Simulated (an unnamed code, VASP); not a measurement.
One calculation of SiP5, two programs

```
Si P
1.0
     5.13292   -5.08814    0.26647
     5.13292    5.08814    0.26647
     0.22728    0.00000    4.58365
Si P
2 10
Cartesian
  1.0106 0.0000 0.5355
  9.4825 0.0000 4.5811
  6.2165 -1.6644 0.6185
  4.2766 -1.6644 4.4981
  6.3018 -3.2752 2.1837
  4.1914 -3.2752 2.9329
  6.2814 0.0000 2.0878
  4.2117 0.0000 3.0288
  4.2766 1.6644 4.4981
  6.2165 1.6644 0.6185
  4.1914 3.2752 2.9329
  6.3018 3.2752 2.1837
```

Alike in both runs: functional PBE; k mesh 3 × 3 × 4; occupations gaussian, width 0.2 eV; no spin polarisation.

The unnamed code relaxed the structure, and its values are those at the end. VASP's run is a single point on that final structure, the one shown.

```csv
,VASP,unnamed code
version,VASP 6.6.1,unnamed code
potentials or method,"VASP PAW PBE potentials, release 64 (Si, P)","scalar-relativistic, plane waves, PAW"
plane-wave cutoff (eV),520,420
valence electrons in the cell,58,58
```

The unnamed code gave:

* gap on the k mesh at the Fermi level (eV): 0.11
* least direct gap on the mesh (eV): 0.57
* pressure (GPa): 0.2
* rms of the force components (eV/Å): 0.016

Question: Which values does VASP return?

Answer: gap on the k mesh at the Fermi level (eV): 0.12; least direct gap on the mesh (eV): 0.58; pressure (GPa): -0.1; rms of the force components (eV/Å): 0.033.

With one functional, cell and mesh, what is left measures potentials, basis and numerics.

Cost of the runs:

- unnamed code: 128 s of wall time on 1 thread of an Intel Xeon at 2.5 GHz (Skylake/Cascade Lake), started by `dft run input.yaml --threads 1 --pin off --max-ram 2560MiB --backend cpu --events-out ev --progress --plain --runs-dir out`.

Each run was timed once on a shared host, so it is rough. The unnamed code's time covers its whole relaxation, of 7 steps. The unnamed code was a development build. These times show the scale of the cost.
